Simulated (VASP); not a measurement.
Write the native input for VASP 6.6.1 that does the following.

| Property | Result |
| --- | --- |
| Task | single point |
| Functional | HF |
| Potentials or basis | VASP PAW PBE potentials, release 64 (Sn_d, S) |
| Cutoff | 400 eV |
| k mesh | 5 × 5 × 3 |
| Occupations | fermi-dirac, width 0.05 eV |
| Spin | no spin polarisation |
| Dipole correction | no |
| Grid for exact exchange (PRECFOCK) | Normal |
| Further INCAR settings | ALGO = Normal; EDIFF = 1e-06; NBANDS = 20 |
| Share of exact exchange | 1 |

Crystal: SnS2.

```
Sn S
1.0
     3.63900    0.00000    0.00000
    -1.81950    3.15147    0.00000
     0.00000    0.00000    5.86800
Sn S
1 2
Direct
  0.00000 0.00000 0.00000
  0.66667 0.33333 0.75000
  0.33333 0.66667 0.25000
```

The input as run:

POSCAR

```
SnS2
1.0
    3.6390000000      0.0000000000      0.0000000000
   -1.8195000000      3.1514664444      0.0000000000
    0.0000000000      0.0000000000      5.8680000000
Sn S
1 2
Direct
    0.0000000000      0.0000000000      0.0000000000
    0.6666666667      0.3333333333      0.7500000000
    0.3333333333      0.6666666667      0.2500000000
```

INCAR.step1

```
  PREC = Accurate
  ENCUT = 400
  EDIFF = 1E-5
  ISMEAR = -1
  SIGMA = 0.05
  LREAL = F
  LASPH = T
  NELM = 120
  ALGO = Normal
  ISIF = 2
  LWAVE = T
  NBANDS = 20
  GGA = PE
  GGA_COMPAT = F
```

INCAR.step2

```
  PREC = Accurate
  ENCUT = 400
  EDIFF = 1E-6
  ISMEAR = -1
  SIGMA = 0.05
  LREAL = F
  LASPH = T
  NELM = 120
  ALGO = Normal
  ISIF = 2
  LWAVE = F
  LCHARG = T
  GGA = PE
  LHFCALC = T
  AEXX = 1.0
  ALDAC = 0.0
  AGGAC = 0.0
  PRECFOCK = Normal
  LELF = T
  LVHAR = T
  NBANDS = 20
  ISTART = 1
  GGA_COMPAT = F
```

KPOINTS

```
Automatic mesh
0
Gamma
  5 5 3
```

Potentials or basis: VASP PAW PBE potentials, release 64 (Sn_d, S).

Launch:

```console
$ cat potpaw_PBE.64/Sn_d/POTCAR potpaw_PBE.64/S/POTCAR > POTCAR
$ cp INCAR.step1 INCAR
$ mpirun -np 1 vasp_std > vasp.out
$ cp INCAR.step2 INCAR
$ mpirun -np 1 vasp_std > vasp.out
```

It gave:

- Pressure: 1.7 GPa
- Largest force: 0.897 eV/Å
- Band gap on the k mesh: 8.48 eV (least direct gap 9.03 eV)

Caveat: the PAW data sets were made with another functional, which shifts forces and pressure a little; spin-orbit coupling is left out, which moves the levels of the heavy elements.

Run time: 36 min on 1 thread of Intel(R) Xeon(R) Platinum 8259CL CPU @ 2.50GHz (Skylake/Cascade Lake), on a shared host, peak memory 0.17 GiB.
